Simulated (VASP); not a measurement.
# GaN (P6_3mc) in VASP: notebook

GaN is run at these levels: PBE; tasks: single point.

Program: VASP 6.6.1. These are calculated values, not measurements. Logs are shortened: lines on timing, memory, paths and dates and some standing lists are left out, and cuts for length are marked.

## 1. The cell of the first run

It takes space group P6_3mc (No. 186, hexagonal). The conventional cell has a = 3.218 Å, b = 3.218 Å, c = 5.243 Å, α = 90.00°, β = 90.00°, γ = 120.00°. Ga (site symmetry 3m) has 4 N at 1.97 to 1.98 Å within 2.6 Å. Within 2.6 Å of N (site symmetry 3m) lie 4 Ga at 1.97 to 1.98 Å.

## 2. Single point, PBE

Input file INCAR:

```
SYSTEM = GaN
ALGO = Normal ; EDIFF = 1E-6
ENCUT = 600 ; GGA = PE
GGA_COMPAT = .False. ; ISIF = 2
ISMEAR = 0 ; LASPH = .True.
LCHARG = .False. ; LREAL = .False.
LWAVE = .False. ; NBANDS = 26
NELM = 120 ; PREC = Accurate
SIGMA = 0.01
```

Input file KPOINTS:

```
k-points
0
Gamma
  8 8 5
  0 0 0
```

Input file POSCAR:

```
GaN
1.0
    3.2183809660      0.0000000000      0.0000000000
   -1.6091904830      2.7871996756      0.0000000000
    0.0000000000      0.0000000000      5.2429781374
Ga N
2 2
Direct
    0.3333333333      0.6666666667      0.0001292838
    0.6666666667      0.3333333333      0.5001292838
    0.3333333333      0.6666666667      0.3768707162
    0.6666666667      0.3333333333      0.8768707162
```

Potentials or basis: VASP PAW PBE potentials, release 64 (Ga_d, N).

The run is started by

```bash
$ cat potpaw_PBE.64/Ga_d/POTCAR potpaw_PBE.64/N/POTCAR > POTCAR
$ mpirun -np 1 vasp_std > vasp.out
```

OUTCAR:

```text
SYSTEM = GaN
   EDIFF = 1E-6
   ENCUT = 600
   GGA = PE
   ISIF = 2
   ISMEAR = 0
   LASPH = .True.
   LREAL = .False.
   NELM = 120
   PREC = Accurate

 ion  position               nearest neighbor table
   1  0.333  0.667  0.000-   4 1.97   4 1.97   4 1.97   3 1.98
   2  0.667  0.333  0.500-   3 1.97   3 1.97   3 1.97   4 1.98
   3  0.333  0.667  0.377-   2 1.97   2 1.97   2 1.97   1 1.98
   4  0.667  0.333  0.877-   1 1.97   1 1.97   1 1.97   2 1.98

  LATTYP: Found a hexagonal cell.
 ALAT       =     3.2183809660
 C/A-ratio  =     1.6290731870

  Lattice vectors:

 A1 = (   3.2183809660,   0.0000000000,   0.0000000000)
 A2 = (  -1.6091904830,   2.7871996756,   0.0000000000)
 A3 = (   0.0000000000,   0.0000000000,   5.2429781374)

Analysis of symmetry for initial positions (statically):
=====================================================================
 Subroutine PRICEL returns:
 Original cell was already a primitive cell.

 Routine SETGRP: Setting up the symmetry group for a
 hexagonal supercell.

 Subroutine GETGRP returns: Found 12 space group operations
 (whereof  6 operations were pure point group operations)
 out of a pool of 24 trial point group operations.

The static configuration has the point symmetry C_3v.
 The point group associated with its full space group is C_6v.

Analysis of symmetry for dynamics (positions and initial velocities):
=====================================================================
 Subroutine PRICEL returns:
 Original cell was already a primitive cell.

 Routine SETGRP: Setting up the symmetry group for a
 hexagonal supercell.

 Subroutine GETGRP returns: Found 12 space group operations
 (whereof  6 operations were pure point group operations)
 out of a pool of 24 trial point group operations.

The dynamic configuration has the point symmetry C_3v.
 The point group associated with its full space group is C_6v.

 Subroutine INISYM returns: Found 12 space group operations
 (whereof  6 operations are pure point group operations),
 and found     1 'primitive' translations

----------------------------------------------------------------------------------------

                                     Primitive cell

  volume of cell :      47.0309

  direct lattice vectors                    reciprocal lattice vectors
[... 83 lines left out ...]
   ISTART =      0    job   : 0-new  1-cont  2-samecut
   ICHARG =      2    charge: 1-file 2-atom 10-const
   ISPIN  =      1    spin polarized calculation?
   LNONCOLLINEAR =      F non collinear calculations
   LSORBIT =      F    spin-orbit coupling
   LASPH  =      T    aspherical Exc in radial PAW
   ENCUT  =  600.0 eV  44.10 Ry    6.64 a.u.   6.43  6.43 10.47*2*pi/ulx,y,z
   NELM   =    120;   NELMIN=  2; NELMDL= -5     # of ELM steps
   EDIFF  = 0.1E-05   stopping-criterion for ELM
   LREAL  =      F    real-space projection
   EDIFFG = 0.1E-04   stopping-criterion for IOM
   NSW    =      0    number of steps for IOM
   IBRION =     -1    ionic relax: 0-MD 1-quasi-New 2-CG
   NFREE  =      0    steps in history (QN), initial steepest desc. (CG)
   ISIF   =      2    stress and relaxation
   ISYM   =      2    0-nonsym 1-usesym 2-fastsym
   POTIM  = 0.5000    time-step for ionic-motion
   TEBEG  =    0.0;   TEEND  =   0.0 temperature during run
   PSTRESS=    0.0 pullay stress
   NELECT =      36.0000    total number of electrons
   NUPDOWN=      -1.0000    fix difference up-down
   EMIN   =  10.00;   EMAX   =-10.00  energy-range for DOS
   EFERMI =   0.00;   METHOD = LEGACY
   ISMEAR =     0;   SIGMA  =   0.01  broadening in eV -4-tet -1-fermi 0-gaus
   EFERMI_NEDOS =   21; number of points for ismear=-14 and -15
   IALGO  =     38    algorithm
   IMIX   =      4    mixing-type and parameters
     AMIX     =   0.40;   BMIX     =  1.00
     AMIX_MAG =   1.60;   BMIX_MAG =  1.00
  volume/ion in A,a.u.               =      11.76        79.35
  Fermi-wavevector in a.u.,A,eV,Ry     =   1.497549  2.829958 30.513160  2.242654
  Thomas-Fermi vector in A             =   2.609423
   LORBIT       =      0    0 simple, 1 ext, 2 COOP (PROOUT), +10 PAW based schemes
   GGA     = PE    functional components
   LHFCALC =     F    Hartree Fock is set to
   AEXX    =    0.0000 exact exchange contribution
   IVDW    =     0    specifies the selected vdW correction
   LEPSILON=     F    determine dielectric tensor
   LRPA    =     F    only Hartree local field effects (RPA)
 non-spin polarized calculation
 Gauss-broadening in eV      SIGMA  =   0.01
  energy-cutoff  :      600.00
  volume of cell :       47.03
 maximum number of plane-waves:      1593
 NGX is ok and might be reduce to    28

 number of electron      36.0000003 magnetization

 Free energy of the ion-electron system (eV)
  ---------------------------------------------------
  ext. energy  EPLUGINS =         0.00000000
  ---------------------------------------------------
  free energy    TOTEN  =       -24.33030221 eV

  energy without entropy =      -24.33030221  energy(sigma->0) =      -24.33030221

 E-fermi :   5.0854     XC(G=0): -11.5152

 val. band max:        5.0093297311   @ k =   0.0000   0.0000   0.0000
 cond. band min:       6.7254491671   @ k =   0.0000   0.0000   0.0000
 fundamental gap:      1.7161194360
 Fermi energy:         5.0853673693

 k-point     1 :       0.0000    0.0000    0.0000
  band No.  band energies     occupation
      1     -10.7269      2.00000
      2      -9.9036      2.00000
      3      -8.4119      2.00000
      4      -8.3975      2.00000
      5      -8.3975      2.00000
      6      -8.3417      2.00000
[... 685 lines left out ...]
     25      16.4456      0.00000
     26      17.3409      0.00000

 [... further k-points ...]
[... 5 lines left out ...]
  --------------------------------------------------------------------------------------
  -------------------------------------------------------------------------------------
  Total       -0.0050305     -0.0050305      0.0050389      0.0000000      0.0000000     -0.0000000
  in kB       -0.1713706     -0.1713706      0.1716560      0.0000000      0.0000000     -0.0000000
  external PRESSURE =      -0.0570284 kB  Pullay stress =       0.0000000 kB

 VOLUME and BASIS-vectors are now :
 -----------------------------------------------------------------------------
  energy-cutoff  :      600.00
  volume of cell :       47.03
      direct lattice vectors                 reciprocal lattice vectors
     3.218380966  0.000000000  0.000000000     0.310715236  0.179391525  0.000000000
    -1.609190483  2.787199676  0.000000000     0.000000000  0.358783050  0.000000000
     0.000000000  0.000000000  5.242978137     0.000000000  0.000000000  0.190731293

 POSITION                                       TOTAL-FORCE (eV/Angst)
 -----------------------------------------------------------------------------------
     -0.00000      1.85813      0.00068        -0.000000     -0.000000      0.000329
      1.60919      0.92907      2.62217         0.000000      0.000000      0.000329
     -0.00000      1.85813      1.97592         0.000000      0.000000     -0.000329
      1.60919      0.92907      4.59741         0.000000     -0.000000     -0.000329
 -----------------------------------------------------------------------------------
    total drift:                                0.000000      0.000001     -0.000040

  FREE ENERGIE OF THE ION-ELECTRON SYSTEM (eV)
  ---------------------------------------------------
  free  energy   TOTEN  =       -24.3303022062 eV

  energy  without entropy=      -24.3303022062  energy(sigma->0) =      -24.33030221
```

OSZICAR:

```text
N       E                     dE             d eps       ncg     rms          rms(c)
DAV:   1     0.301069806692E+03    0.30107E+03   -0.19197E+04  1674   0.278E+03
DAV:   2     0.121440282810E+02   -0.28893E+03   -0.27328E+03  1688   0.531E+02
DAV:   3    -0.268454444573E+02   -0.38989E+02   -0.38344E+02  1894   0.153E+02
DAV:   4    -0.282234875358E+02   -0.13780E+01   -0.13718E+01  1762   0.311E+01
DAV:   5    -0.282573064600E+02   -0.33819E-01   -0.33771E-01  2036   0.474E+00    0.108E+01
DAV:   6    -0.242529271176E+02    0.40044E+01   -0.10122E+01  2578   0.485E+01    0.303E+00
DAV:   7    -0.243486827771E+02   -0.95756E-01   -0.13878E+00  1662   0.950E+00    0.266E+00
DAV:   8    -0.243443226440E+02    0.43601E-02   -0.15706E-01  2614   0.498E+00    0.841E-01
DAV:   9    -0.243298192325E+02    0.14503E-01   -0.45108E-02  2488   0.355E+00    0.380E-01
DAV:  10    -0.243303014562E+02   -0.48222E-03   -0.57243E-03  1634   0.473E-01    0.783E-02
DAV:  11    -0.243303060099E+02   -0.45537E-05   -0.23711E-04  2622   0.281E-01    0.509E-02
DAV:  12    -0.243303024089E+02    0.36010E-05   -0.36323E-05  1674   0.500E-02    0.329E-02
DAV:  13    -0.243303010352E+02    0.13737E-05   -0.19785E-05  2086   0.402E-02    0.246E-02
DAV:  14    -0.243303023076E+02   -0.12724E-05   -0.39975E-06  1964   0.179E-02    0.121E-02
DAV:  15    -0.243303022062E+02    0.10145E-06   -0.70901E-07   876   0.957E-03
   1 F= -.24330302E+02 E0= -.24330302E+02  d E =-.273812E-29
```

Wall time 1.7 min (1 thread of Intel Xeon 8259CL, shared host); peak memory 0.2 GiB.

Results:

* Free energy: -24.3303 eV
* Pressure: 0.0 GPa
* Band gap on the k mesh: 1.72 eV

## 3. Single point, PBE

Input file INCAR:

```
  PREC = Accurate
  ENCUT = 600
  EDIFF = 1E-6
  ISMEAR = 0
  SIGMA = 0.01
  LREAL = False
  LASPH = True
  NELM = 120
  ALGO = Normal
  ISIF = 2
  LWAVE = False
  LCHARG = False
  GGA = PE
  NBANDS = 26
  GGA_COMPAT = False
```

Input file KPOINTS:

```
regular mesh
0
Gamma
  8 8 5
```

POSCAR is that of step 2.

Potentials or basis: VASP PAW PBE potentials, release 64 (Ga_d, N).

The run is started by

```bash
$ cat potpaw_PBE.64/Ga_d/POTCAR potpaw_PBE.64/N/POTCAR > POTCAR
$ mpirun -np 1 vasp_std > vasp.out
```

It took 78 s on 1 thread of Intel Xeon 8259CL, shared host; peak memory 0.19 GiB.

It converged, with:

* Free energy: -24.3303 eV
* Pressure: 0.0 GPa
* Band gap on the k mesh: 1.72 eV

Levels at points of the mesh, in eV from the valence-band top:
```
           k point  band 14  band 15  band 16  band 17  band 18  band 19  band 20  band 21  band 22  band 23
(0.00, 0.00, 0.00)    -1.00    -1.00    -0.04     0.00     0.00     1.72     4.07     9.02     9.73     9.73
(0.50, 0.00, 0.00)    -5.19    -4.07    -2.64    -2.11    -0.96     4.98     5.37     5.98     8.35    10.17
```

## 4. Single point, PBE

Input file INCAR:

```
SYSTEM = GaN
ALGO = Normal ; EDIFF = 1E-6
ENCUT = 600 ; GGA = PE
GGA_COMPAT = .False. ; ISIF = 2
ISMEAR = 0 ; LASPH = .True.
LCHARG = .True. ; LELF = .True.
LREAL = .False. ; LVHAR = .True.
LWAVE = .False. ; NBANDS = 26
NELM = 120 ; PREC = Accurate
SIGMA = 0.01
```

Input file KPOINTS:

```
k-points
0
Gamma
  8 8 5
  0 0 0
```

Input file POSCAR:

```
GaN
1.0
    3.2183809660      0.0000000000      0.0000000000
   -1.6091904830      2.7871996756      0.0000000000
    0.0000000000      0.0000000000      5.2429781374
Ga N
2 2
Direct
    0.3333333333      0.6666666667      0.0001034270
    0.6666666667      0.3333333333      0.5001034270
    0.3333333333      0.6666666667      0.4014965730
    0.6666666667      0.3333333333      0.9014965730
```

Potentials or basis: VASP PAW PBE potentials, release 64 (Ga_d, N).

The run is started by

```bash
$ cat potpaw_PBE.64/Ga_d/POTCAR potpaw_PBE.64/N/POTCAR > POTCAR
$ mpirun -np 1 vasp_std > vasp.out
```

OUTCAR:

```text
SYSTEM = GaN
   EDIFF = 1E-6
   ENCUT = 600
   GGA = PE
   ISIF = 2
   ISMEAR = 0
   LASPH = .True.
   LREAL = .False.
   NELM = 120
   PREC = Accurate

 ion  position               nearest neighbor table
   1  0.333  0.667  0.000-   4 1.93   4 1.93   4 1.93   3 2.10
   2  0.667  0.333  0.500-   3 1.93   3 1.93   3 1.93   4 2.10
   3  0.333  0.667  0.401-   2 1.93   2 1.93   2 1.93   1 2.10
   4  0.667  0.333  0.901-   1 1.93   1 1.93   1 1.93   2 2.10

  LATTYP: Found a hexagonal cell.
[... 890 lines left out ...]
     25      16.9420      0.00000
     26      17.6659      0.00000

 [... further k-points ...]
[... 5 lines left out ...]
  --------------------------------------------------------------------------------------
  -------------------------------------------------------------------------------------
  Total        1.1643045      1.1643045     -1.2080766      0.0000000      0.0000000      0.0000000
  in kB       39.6637326     39.6637326    -41.1548933      0.0000000      0.0000000      0.0000000
  external PRESSURE =      12.7241907 kB  Pullay stress =       0.0000000 kB

 VOLUME and BASIS-vectors are now :
 -----------------------------------------------------------------------------
  energy-cutoff  :      600.00
  volume of cell :       47.03
      direct lattice vectors                 reciprocal lattice vectors
     3.218380966  0.000000000  0.000000000     0.310715236  0.179391525  0.000000000
    -1.609190483  2.787199676  0.000000000     0.000000000  0.358783050  0.000000000
     0.000000000  0.000000000  5.242978137     0.000000000  0.000000000  0.190731293

 POSITION                                       TOTAL-FORCE (eV/Angst)
 -----------------------------------------------------------------------------------
     -0.00000      1.85813      0.00054         0.000000      0.000000      0.955620
      1.60919      0.92907      2.62203        -0.000000      0.000000      0.955620
     -0.00000      1.85813      2.10504         0.000000      0.000000     -0.955620
      1.60919      0.92907      4.72653        -0.000000      0.000000     -0.955620
 -----------------------------------------------------------------------------------
    total drift:                               -0.000000     -0.000000     -0.000809

  FREE ENERGIE OF THE ION-ELECTRON SYSTEM (eV)
  ---------------------------------------------------
  free  energy   TOTEN  =       -24.1897839653 eV

  energy  without entropy=      -24.1897839653  energy(sigma->0) =      -24.18978397
```

OSZICAR:

```text
N       E                     dE             d eps       ncg     rms          rms(c)
DAV:   1     0.302982849986E+03    0.30298E+03   -0.19178E+04  1660   0.278E+03
DAV:   2     0.115985223201E+02   -0.29138E+03   -0.27540E+03  1696   0.530E+02
DAV:   3    -0.268058009697E+02   -0.38404E+02   -0.37830E+02  1876   0.153E+02
DAV:   4    -0.281520789351E+02   -0.13463E+01   -0.13398E+01  1760   0.310E+01
DAV:   5    -0.281841935158E+02   -0.32115E-01   -0.32071E-01  1938   0.462E+00    0.109E+01
DAV:   6    -0.241129365858E+02    0.40713E+01   -0.10365E+01  2588   0.494E+01    0.305E+00
DAV:   7    -0.242081143502E+02   -0.95178E-01   -0.13888E+00  1646   0.960E+00    0.267E+00
DAV:   8    -0.242045846417E+02    0.35297E-02   -0.16197E-01  2588   0.516E+00    0.882E-01
DAV:   9    -0.241892165622E+02    0.15368E-01   -0.48765E-02  2552   0.367E+00    0.370E-01
DAV:  10    -0.241897821508E+02   -0.56559E-03   -0.58568E-03  1636   0.489E-01    0.755E-02
DAV:  11    -0.241897869812E+02   -0.48304E-05   -0.25001E-04  2394   0.296E-01    0.504E-02
DAV:  12    -0.241897851193E+02    0.18619E-05   -0.34956E-05  1668   0.468E-02    0.388E-02
DAV:  13    -0.241897827513E+02    0.23680E-05   -0.26090E-05  2154   0.456E-02    0.238E-02
DAV:  14    -0.241897842553E+02   -0.15040E-05   -0.53358E-06  2150   0.205E-02    0.164E-02
DAV:  15    -0.241897839653E+02    0.28999E-06   -0.10433E-06  1018   0.115E-02
   1 F= -.24189784E+02 E0= -.24189784E+02  d E =-.141302E-61
```

It took 93 s on 1 thread of Intel Xeon 8259CL, shared host; peak memory 0.2 GiB.

Results:

* Free energy: -24.1898 eV
* Pressure: 1.3 GPa
* Largest force: 0.956 eV/Å
* Band gap on the k mesh: 1.56 eV

Forces in eV/Å, atoms in the order of the input:
```
Ga   0.000  0.000  0.956
Ga   0.000  0.000  0.956
N    0.000  0.000 -0.956
N    0.000  0.000 -0.956
```

Caveat: the stress differs along the axes, from -4 to 4 GPa.

[end of part 1 of 2]
